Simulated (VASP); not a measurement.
Here is a VASP 6.6.1 calculation.

INCAR

```
SYSTEM = TiMo17S35
  PREC = Accurate
  ENCUT = 400
  EDIFF = 1E-6
  ISMEAR = -1
  SIGMA = 0.01
  LREAL = Auto
  LASPH = .TRUE.
  NELM = 120
  ALGO = Normal
  ISIF = 2
  LWAVE = .FALSE.
  LCHARG = .FALSE.
  GGA = PE
  NBANDS = 262
  GGA_COMPAT = .FALSE.
```

The input KPOINTS:

```
regular mesh
0
G
  1 1 1
  0 0 0
```

Contents of POSCAR:

```
TiMo17S35
1.0
    9.3669868000      0.0000000800      0.0000000000
   -4.6834934700      8.1120484800      0.0000000000
    0.0000000000      0.0000000000     12.0827026900
Mo S Ti
17 35 1
Direct
    0.2218300712      0.1108322990      0.2501961753
    0.0908286681      0.1801983798      0.7501089146
    0.2219499797      0.4441254254      0.2501950166
    0.0905666734      0.5771148933      0.7500693539
    0.2218397568      0.7773011956      0.2501970029
    0.1164116345      0.8913739863      0.7501673452
    0.5552906520      0.1107850819      0.2501971684
    0.4386105824      0.2229608180      0.7501834840
    0.5548304637      0.4439255959      0.2501936924
    0.5548394171      0.7771943143      0.2501925337
    0.4386546260      0.8820003952      0.7501780216
    0.8886555576      0.1108052955      0.2501932786
    0.7898845481      0.2280887425      0.7501511237
    0.8886599816      0.4441394720      0.2501950166
    0.7749333669      0.5475179234      0.7501748766
    0.8883187431      0.7773050105      0.2501950994
    0.7749713987      0.8936476349      0.7501771940
    0.2246303619      0.1081736610      0.6158288581
    0.1110639058      0.2223872300      0.3796493316
    0.2245661691      0.1081556630      0.8844647819
    0.1110677700      0.2223883395      0.1207406188
    0.1110803728      0.5549887926      0.3796504075
    0.2265281010      0.4466366283      0.7501453303
    0.1110827513      0.5549916279      0.1207400395
    0.2248084294      0.7830218221      0.6157681101
    0.1105489716      0.8884256559      0.3791094689
    0.2247371082      0.7829252990      0.8844963146
    0.1105512466      0.8884261489      0.1212813091
    0.5577325669      0.1120391425      0.6251314125
    0.4440663628      0.2217491635      0.3792069637
    0.5577686063      0.1120512233      0.8752168510
    0.4440650959      0.2217429998      0.1211861317
    0.5561401371      0.4407074199      0.6161379777
    0.4434455386      0.5548726657      0.3797177765
    0.5562350200      0.4406401126      0.8843140706
    0.4434428894      0.5548705701      0.1206700220
    0.5561797899      0.7816961364      0.6161867250
    0.4440834491      0.8885994681      0.3792087017
    0.5562596478      0.7818483791      0.8842644956
    0.4440782732      0.8886042758      0.1211839799
    0.8868518410      0.1100269471      0.6150722393
    0.7775000104      0.2218863635      0.3791177452
    0.8869499372      0.1101104032      0.8852229732
    0.7774970014      0.2218884592      0.1212700534
    0.8867927530      0.4429970972      0.6149660544
    0.7772033552      0.5550616406      0.3791420775
    0.8869359538      0.4430343258      0.8852946459
    0.7772081275      0.5550643526      0.1212476246
    0.8865909721      0.7764037585      0.6246902033
    0.7772062537      0.8884344017      0.3791477882
    0.8866329339      0.7764197841      0.8756708885
    0.7772121132      0.8884350181      0.1212402587
    0.4955929923      0.5808245565      0.7503175600
```

Potentials or basis: VASP PAW PBE potentials, release 64 (Mo_sv, S, Ti_sv).

The run is started by

```console
$ cat potpaw_PBE.64/Mo_sv/POTCAR potpaw_PBE.64/S/POTCAR potpaw_PBE.64/Ti_sv/POTCAR > POTCAR
$ mpirun -np 1 vasp_gam > vasp.out
```

(1) What does it give for the largest force?

(2) Estimate the pressure.

## Answers

(1) 0.017 eV/Å.

(2) 9.1 GPa.

Caveat: the k points lie up to 0.77 Å⁻¹ apart.

The PBE single point behind this (53 atoms in its input) took 10 min of wall time on one MPI rank of Intel Xeon 8259CL. The host was shared, so the time is rough.
